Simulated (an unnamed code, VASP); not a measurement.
# Rb3Zn in VASP and in the unnamed code

Contents of INCAR:

```
  ALGO = Fast
  EDIFF = 1E-7
  ENCUT = 520
  GGA = PE
  ISIF = 2
  ISMEAR = -1
  LASPH = T
  LCHARG = F
  LREAL = F
  LWAVE = F
  NBANDS = 28
  NELM = 80
  PREC = Accurate
  SIGMA = 0.05
```

KPOINTS

```
k-points
0
Gamma
  6 6 6
```

POSCAR

```
Rb3Zn
1.0
   -3.1186156335      3.1186156335      6.2751341587
    3.1186156335     -3.1186156335      6.2751341587
    3.1186156335      3.1186156335     -6.2751341587
Rb Zn
3 1
Direct
    0.5000000000      0.5000000000      0.0000000000
    0.2500000000      0.7500000000      0.5000000000
    0.7500000000      0.2500000000      0.5000000000
    0.0000000000      0.0000000000      0.0000000000
```

The input input.yaml:

```yaml
crystal:
  lattice:
    - [-3.1186156335, 3.1186156335, 6.2751341587]
    - [3.1186156335, -3.1186156335, 6.2751341587]
    - [3.1186156335, 3.1186156335, -6.2751341587]
  atoms:
    - { symbol: Rb, position: [0.5, 0.5, 0.0] }
    - { symbol: Rb, position: [0.25, 0.75, 0.5] }
    - { symbol: Rb, position: [0.75, 0.25, 0.5] }
    - { symbol: Zn, position: [0.0, 0.0, 0.0] }
hamiltonian:
  xc: pbe
  pseudopotentials: { kind: paw }
kpoints:
  mp_grid: { grid: [6, 6, 6] }
scf:
  occupations: { method: fermi_dirac, width: 0.05 }
output:
  forces: true
  stress: true
  eigenvalues: true
```

Alike in both runs: task single point; functional PBE; k mesh 6 × 6 × 6; occupations fermi-dirac, width 0.05 eV; no spin polarisation.

|  | VASP | unnamed code |
| --- | --- | --- |
| version | VASP 6.6.1 | unnamed code |
| potentials or method | VASP PAW PBE potentials, release 64 (Rb_sv, Zn) | unnamed-code PAW |
| plane-wave cutoff (eV) | 520 | 420 |
| valence electrons in the cell | 39 | 39 |

|  | VASP | unnamed code | unnamed code less VASP |
| --- | --- | --- | --- |
| gap on the k mesh at the Fermi level (eV) | none | none | - |
| pressure (GPa) | 0.1 | 0.1 | 0.00 |
| traceless stress, the component that is largest in VASP (GPa) | -0.07 | -0.07 | 0.000 |

A gap of «none» marks a metal or a gap that the smearing closes. With one functional, cell and mesh, what is left measures potentials, basis and numerics.

How long it took:

|  | VASP | unnamed code |
| --- | --- | --- |
| wall time | not given | 13 s |
| run on | 1 core | 2 threads |
| processor | Intel Xeon 6975P-C (Granite Rapids) | Intel Xeon at 2.5 GHz (Skylake/Cascade Lake) |
| launch command | `mpirun -np 1 vasp_std > vasp.out` | `dft run input.yaml --threads 2 --pin off --max-ram 5120MiB --backend cpu --events-out ev --progress --plain --runs-dir out` |

Each run was timed once on a shared host, so it is rough. A time includes anything else that the run computed. The unnamed code was a development build. These times show the scale of the cost.
